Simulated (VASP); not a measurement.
Sc: single point with r2SCAN

Sc:

```xyz
1
Lattice="0.0000 2.1797 2.2705 2.1797 0.0000 2.2705 2.1797 2.1797 0.0000" Properties=species:S:1:pos:R:3 pbc="T T T"
Sc    0.0000    0.0000    0.0000
```

This cell differs from its parent crystal: strain -0.040 along x and y, +0.000 along z.

| Quantity | Value |
| --- | --- |
| Program | VASP 6.6.1 |
| Task | single point |
| Functional | r2SCAN |
| Potentials or basis | VASP PAW PBE potentials, release 64 (Sc_sv) |
| Cutoff | 520 eV |
| k mesh | 18 × 18 × 18 |
| Occupations | gaussian, width 0.15 eV |
| Spin | no spin polarisation |
| Dipole correction | no |
| Further INCAR settings | ALGO = Normal; EDIFF = 1e-06; NBANDS = 12 |

The pressure is 10.1 GPa and the band gap on the k mesh is zero (an odd number of electrons rules out a gap without spin polarisation).

Stress tensor (GPa, compression positive):
```
10.24  0.00  0.00
 0.00 10.24  0.00
 0.00  0.00  9.75
```

Levels at points of the mesh, in eV from the Fermi level:
| k point | band 3 | band 4 | band 5 | band 6 | band 7 | band 8 |
| --- | --- | --- | --- | --- | --- | --- |
| (0.00, 0.00, 0.00) | -28.53 | -28.51 | -5.81 | 1.80 | 2.09 | 2.09 |
| (0.50, 0.00, 0.00) | -28.61 | -28.59 | -2.00 | 0.36 | 1.67 | 1.99 |
| (0.50, 0.50, 0.00) | -28.72 | -28.72 | -1.92 | -0.71 | 1.95 | 4.81 |
| (0.50, 0.00, 0.50) | -28.79 | -28.72 | -1.91 | -0.86 | 2.68 | 4.79 |

It took 2.5 min on 1 thread of Intel(R) Xeon(R) Platinum 8488C (Sapphire Rapids), with other jobs on the host, peak memory 0.23 GiB.

Caveat: the cell differs from its parent crystal (strain -0.040 along x and y, +0.000 along z); the cell stands under pressure; the PAW data sets were made with another functional, which shifts forces and pressure a little.
